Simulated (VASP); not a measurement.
# MgF2 (P4_2/mnm) in VASP: a series of runs, part 3 of 3

VASP 6.6.1. Earlier steps stand in the parts before.

### 4 Dielectric tensor, r2SCAN (uniaxial z strain -3.0%)

The input, INCAR:

```
PREC = Accurate ; ENCUT = 580
EDIFF = 1E-8 ; ISMEAR = 0
SIGMA = 0.01 ; LREAL = False
LASPH = True ; NELM = 120
ALGO = Normal ; ISIF = 2
LWAVE = False ; LCHARG = False
METAGGA = R2SCAN ; LMIXTAU = True
LCALCEPS = True ; GGA_COMPAT = False
```

The input, KPOINTS:

```
regular mesh
0
Gamma
  4 4 8
```

The input, POSCAR:

```
MgF2
1.0
    4.6220159946      0.0000000000      0.0000000000
    0.0000000000      4.6220159946      0.0000000000
    0.0000000000      0.0000000000      2.9547284068
Mg F
2 4
Direct
    0.0000000000      0.0000000000      0.0000000000
    0.5000000000      0.5000000000      0.5000000000
    0.3014474035      0.3014474035      0.0000000000
    0.1985525965      0.8014474035      0.5000000000
    0.8014474035      0.1985525965      0.5000000000
    0.6985525965      0.6985525965      0.0000000000
```

Potentials or basis: VASP PAW PBE potentials, release 64 (Mg, F).

The run is started by

```console
$ cat potpaw_PBE.64/Mg/POTCAR potpaw_PBE.64/F/POTCAR > POTCAR
$ mpirun -np 1 vasp_std > vasp.out
```

OUTCAR:

```text
PREC = Accurate
   ENCUT = 580
   EDIFF = 1E-8
   ISMEAR = 0
   LREAL = False
   LASPH = True
   NELM = 120
   ISIF = 2
   METAGGA = R2SCAN

 ion  position               nearest neighbor table
   1  0.000  0.000  0.000-   4 1.97   5 1.97   4 1.97   5 1.97   3 1.97   6 1.97   2 3.59   2 3.59
                             2 3.59   2 3.59   2 3.59   2 3.59   2 3.59   2 3.59
   2  0.500  0.500  0.500-   3 1.97   6 1.97   3 1.97   6 1.97   5 1.97   4 1.97   1 3.59   1 3.59
                             1 3.59   1 3.59   1 3.59   1 3.59   1 3.59   1 3.59
   3  0.301  0.301  0.000-   2 1.97   2 1.97   1 1.97
   4  0.199  0.801  0.500-   1 1.97   1 1.97   2 1.97
   5  0.801  0.199  0.500-   1 1.97   1 1.97   2 1.97
   6  0.699  0.699  0.000-   2 1.97   2 1.97   1 1.97

  LATTYP: Found a simple tetragonal cell.
 ALAT       =     4.6220159946
 C/A-ratio  =     0.6392726486

  Lattice vectors:

 A1 = (   4.6220159946,   0.0000000000,   0.0000000000)
 A2 = (   0.0000000000,   4.6220159946,   0.0000000000)
 A3 = (   0.0000000000,   0.0000000000,   2.9547284068)

Analysis of symmetry for initial positions (statically):
=====================================================================
 Subroutine PRICEL returns:
 Original cell was already a primitive cell.

 Routine SETGRP: Setting up the symmetry group for a
 simple tetragonal supercell.

 Subroutine GETGRP returns: Found 16 space group operations
 (whereof  8 operations were pure point group operations)
 out of a pool of 16 trial point group operations.

The static configuration has the point symmetry D_2h.
 The point group associated with its full space group is D_4h.

Analysis of symmetry for dynamics (positions and initial velocities):
[... 742 lines left out ...]
           0.000000     0.000000     1.925348
 ------------------------------------------------------

 PIEZOELECTRIC TENSOR (including local field effects) (e Angst)
          XX          YY          ZZ          XY          YZ          ZX
  --------------------------------------------------------------------------------
  x     0.00000     0.00000     0.00000     0.00000     0.00000     0.00000
  y     0.00000     0.00000     0.00000     0.00000     0.00000     0.00000
  z     0.00000     0.00000     0.00000     0.00000     0.00000     0.00000

 PIEZOELECTRIC TENSOR (including local field effects) (C/m^2)
          XX          YY          ZZ          XY          YZ          ZX
  --------------------------------------------------------------------------------
  x     0.00000     0.00000     0.00000     0.00000     0.00000     0.00000
  y     0.00000     0.00000     0.00000     0.00000     0.00000     0.00000
  z     0.00000     0.00000     0.00000     0.00000     0.00000     0.00000

 BORN EFFECTIVE CHARGES (including local field effects) (in |e|, cummulative output)
 ---------------------------------------------------------------------------------
 ion    1
    1     1.96346     0.03901     0.00000
    2     0.03901     1.96346     0.00000
    3     0.00000     0.00000     2.03063
 ion    2
    1     1.96346    -0.03901     0.00000
    2    -0.03901     1.96346     0.00000
    3     0.00000     0.00000     2.03063
 ion    3
    1    -0.98173    -0.20003     0.00000
    2    -0.20003    -0.98173     0.00000
    3     0.00000     0.00000    -1.01532
 ion    4
    1    -0.98173     0.20003     0.00000
    2     0.20003    -0.98173     0.00000
    3     0.00000     0.00000    -1.01532
 ion    5
    1    -0.98173     0.20003     0.00000
    2     0.20003    -0.98173     0.00000
    3     0.00000     0.00000    -1.01532
 ion    6
    1    -0.98173    -0.20003     0.00000
    2    -0.20003    -0.98173     0.00000
    3     0.00000     0.00000    -1.01532

  FORCE on cell =-STRESS in cart. coord.  units (eV):
  Direction    XX          YY          ZZ          XY          YZ          ZX
  --------------------------------------------------------------------------------------
  -------------------------------------------------------------------------------------
  Total        0.3168892      0.3168892      2.1319500     -0.0000000      0.0000000      0.0000000
  in kB        8.0433611      8.0433611     54.1136903     -0.0000000      0.0000000      0.0000000
  external PRESSURE =      23.4001375 kB  Pullay stress =       0.0000000 kB

 VOLUME and BASIS-vectors are now :
 -----------------------------------------------------------------------------
  energy-cutoff  :      580.00
  volume of cell :       63.12
      direct lattice vectors                 reciprocal lattice vectors
     4.622015995  0.000000000  0.000000000     0.216355807  0.000000000  0.000000000
     0.000000000  4.622015995  0.000000000     0.000000000  0.216355807  0.000000000
     0.000000000  0.000000000  2.954728407     0.000000000  0.000000000  0.338440581

 POSITION                                       TOTAL-FORCE (eV/Angst)
 -----------------------------------------------------------------------------------
      0.00000      0.00000      0.00000         0.000000      0.000000      0.000000
      2.31101      2.31101      1.47736         0.000000      0.000000      0.000000
      1.39329      1.39329      0.00000         0.005381      0.005381     -0.000000
      0.91771      3.70430      1.47736        -0.005381      0.005381      0.000000
      3.70430      0.91771      1.47736         0.005381     -0.005381      0.000000
      3.22872      3.22872      0.00000        -0.005381     -0.005381      0.000000
 -----------------------------------------------------------------------------------
    total drift:                                0.000000      0.000000      0.000000

  FREE ENERGIE OF THE ION-ELECTRON SYSTEM (eV)
  ---------------------------------------------------
  free  energy   TOTEN  =       -43.8151688339 eV

  energy  without entropy=      -43.8151688339  energy(sigma->0) =      -43.81516883
```

stdout:

```text
POSCAR found type information on POSCAR MgF
 POSCAR found :  2 types and       6 ions
 scaLAPACK will be used
 -----------------------------------------------------------------------------
|                                                                             |
[... 92 lines left out ...]
dp_tot=(  0.679E-08 -0.139E-07  0.323E-02 )  diag[e(oo)]=(    ---      ---    1.92622 )
 p_tot=( -0.462E+01 -0.462E+01 -0.236E+02 )
dp_tot=(  0.674E-08 -0.137E-07  0.325E-02 )  diag[e(oo)]=(    ---      ---    1.93240 )
 p_tot=( -0.462E+01 -0.462E+01 -0.236E+02 )
dp_tot=(  0.661E-08 -0.132E-07  0.324E-02 )  diag[e(oo)]=(    ---      ---    1.92927 )
 final diagonalization full
 p_tot=( -0.462E+01 -0.462E+01 -0.236E+02 )
dp_tot=(  0.653E-08 -0.129E-07  0.323E-02 )  diag[e(oo)]=(    ---      ---    1.92535 )
```

Run time: 61 min. Hardware: 1 thread of AMD EPYC 7R43 (Zen 3), shared host; peak memory 0.36 GiB.

What came out:

| Quantity | Value |
| --- | --- |
| Band gap on the k mesh | 8.29 eV |
| Electronic dielectric tensor (diagonal) | 1.91, 1.91, 1.93 |
| Born charges (mean of the diagonal) | Mg +1.99; F -0.99 e |

Electronic dielectric tensor:
```
1.91 0.00 0.00
0.00 1.91 0.00
0.00 0.00 1.93
```

Born effective charge tensors (e):
atom 1, Mg
```
1.96 0.04 0.00
0.04 1.96 0.00
0.00 0.00 2.03
```
atom 2, Mg
```
 1.96 -0.04  0.00
-0.04  1.96  0.00
 0.00  0.00  2.03
```
atom 3, F
```
-0.98 -0.20  0.00
-0.20 -0.98  0.00
 0.00  0.00 -1.02
```
atom 4, F
```
-0.98  0.20  0.00
 0.20 -0.98  0.00
 0.00  0.00 -1.02
```
atom 5, F
```
-0.98  0.20  0.00
 0.20 -0.98  0.00
 0.00  0.00 -1.02
```
atom 6, F
```
-0.98 -0.20  0.00
-0.20 -0.98  0.00
 0.00  0.00 -1.02
```

Dipole moments of the cell (e·Å, modulo the quantum): ionic -4.622, -4.622, -23.638; electronic 0.000, 0.000, 0.003

Caveat: the cell differs from its parent crystal (uniaxial z strain -3.0%); the structure was generated, so it needn't be the stable form of MgF2; the PAW data sets were made with another functional, which shifts forces and pressure a little. A k mesh can miss the band edges.

### 5 Overview

| cell | gap on the mesh (eV) |
| --- | --- |
| a = 4.622, b = 4.622, c = 3.016 Å, 6 atoms, uniaxial z strain -1.0% | 8.12 |
| a = 4.622, b = 4.622, c = 3.077 Å, 6 atoms, uniaxial z strain +1.0% | 7.95 |
| a = 4.622, b = 4.622, c = 2.955 Å, 6 atoms, uniaxial z strain -3.0% | 8.29 |

Alike in all rows: task dielectric tensor; level r2SCAN; potentials or basis VASP PAW PBE potentials, release 64 (Mg, F); no spin polarisation; k mesh 4 × 4 × 8; cutoff (eV) 580; smearing gaussian 0.01 eV.

Caveats: the structure was generated, so it needn't be the stable form of MgF2; the PAW data sets were made with another functional, which shifts forces and pressure a little.

Total energies depend on the potentials used, so only differences within one code and one set of settings carry meaning.
